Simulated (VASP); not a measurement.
Set up this calculation in VASP 6.6.1, as the native input.

| Quantity | Value |
| --- | --- |
| Task | relaxation of cell and atoms |
| Functional | PBE |
| Potentials or basis | VASP PAW PBE potentials, release 64 (Mg, F) |
| Cutoff | 600 eV |
| k mesh | 20 × 20 × 20 |
| Occupations | gaussian, width 0.1 eV |
| Spin | no spin polarisation |
| Dipole correction | no |
| Further INCAR settings | ALGO = Normal; EDIFF = 1e-06; IBRION = 2; EDIFFG = -0.01; NSW = 100; ISIF = 3 |

The structure of MgF lies in POSCAR:

```
MgF
1.0
    0.0000000000      2.4584544921      2.4584544921
    2.4584544921      0.0000000000      2.4584544921
    2.4584544921      2.4584544921      0.0000000000
Mg F
1 1
Direct
    0.0000000000      0.0000000000      0.0000000000
    0.5000000000      0.5000000000      0.5000000000
```

One way to write it, as run:

INCAR

```
SYSTEM = MgF
PREC = Accurate ; ENCUT = 600
EDIFF = 1E-6 ; ISMEAR = 0
SIGMA = 0.1 ; LREAL = .False.
LASPH = .True. ; NELM = 60
ALGO = Normal ; ISIF = 3
LWAVE = .False. ; LCHARG = .False.
GGA = PE ; IBRION = 2
NSW = 100 ; EDIFFG = -0.01
```

KPOINTS

```
Automatic mesh
0
Gamma
  20 20 20
  0 0 0
```

Potentials or basis: VASP PAW PBE potentials, release 64 (Mg, F).

The run is started by

```console
$ cat potpaw_PBE.64/Mg/POTCAR potpaw_PBE.64/F/POTCAR > POTCAR
$ mpirun -np 1 vasp_std > vasp.out
```

Results of the run:

```
Relaxed volume                        : 14.71 Å³/atom
Relaxed cell                          : a = 3.465 Å, b = 3.465 Å, c = 3.465 Å, α = 60.00°, β = 60.00°, γ = 60.00°
Space group after relaxing (to 0.1 Å) : Fm-3m (No. 225)
Energy gained by relaxing             : 0.2 meV/atom
Ionic steps                           : 3
Pressure after relaxing               : 0.0 GPa
Band gap on the k mesh                : zero (an odd number of electrons rules out a gap without spin polarisation)
```

Caveat: an odd number of electrons without spin polarisation forces a metal; a magnetic or distorted state may lie lower.

It took 65 s on 1 thread of Intel(R) Xeon(R) Platinum 8488C (Sapphire Rapids), on a shared host, peak memory 0.23 GiB.
